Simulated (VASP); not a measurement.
Input of a VASP 6.6.1 run:

The input INCAR:

```
ALGO = Normal ; EDIFF = 1E-6
ENCUT = 520 ; GGA = PS
ISIF = 2 ; ISMEAR = 0
LASPH = True ; LCHARG = False
LREAL = False ; LWAVE = False
NBANDS = 16 ; NELM = 60
PREC = Accurate ; SIGMA = 0.15
```

Contents of KPOINTS:

```
k-points
0
Gamma
  14 14 14
```

POSCAR

```
HgTe
1.0
    0.4044572852      3.4378869243      3.4378869243
    3.4378869243      0.4044572852      3.4378869243
    3.4378869243      3.4378869243      0.4044572852
Hg Te
1 1
Direct
    0.0000000000      0.0000000000      0.0000000000
    0.7500000000      0.7500000000      0.7500000000
```

Potentials or basis: VASP PAW PBE potentials, release 64 (Hg, Te).

The run is started by

```sh
$ cat potpaw_PBE.64/Hg/POTCAR potpaw_PBE.64/Te/POTCAR > POTCAR
$ mpirun -np 1 vasp_std > vasp.out
```

Question: What does it give for the pressure?

Answer: 4.1 GPa.

Question: What does it give for the largest force?

Answer: 0.703 eV/Å.

Forces in eV/Å, atoms in the order of the input:
```
Hg  -0.406 -0.406 -0.406
Te   0.406  0.406  0.406
```

Caveat: the cell stands under pressure; the PAW data sets were made with another functional, which shifts forces and pressure a little.

Run time: the PBEsol single point behind this (2 atoms in its input) took 2.9 min (wall time) on one MPI rank of AMD EPYC 9R45 (Zen 5). The host was shared with other jobs.
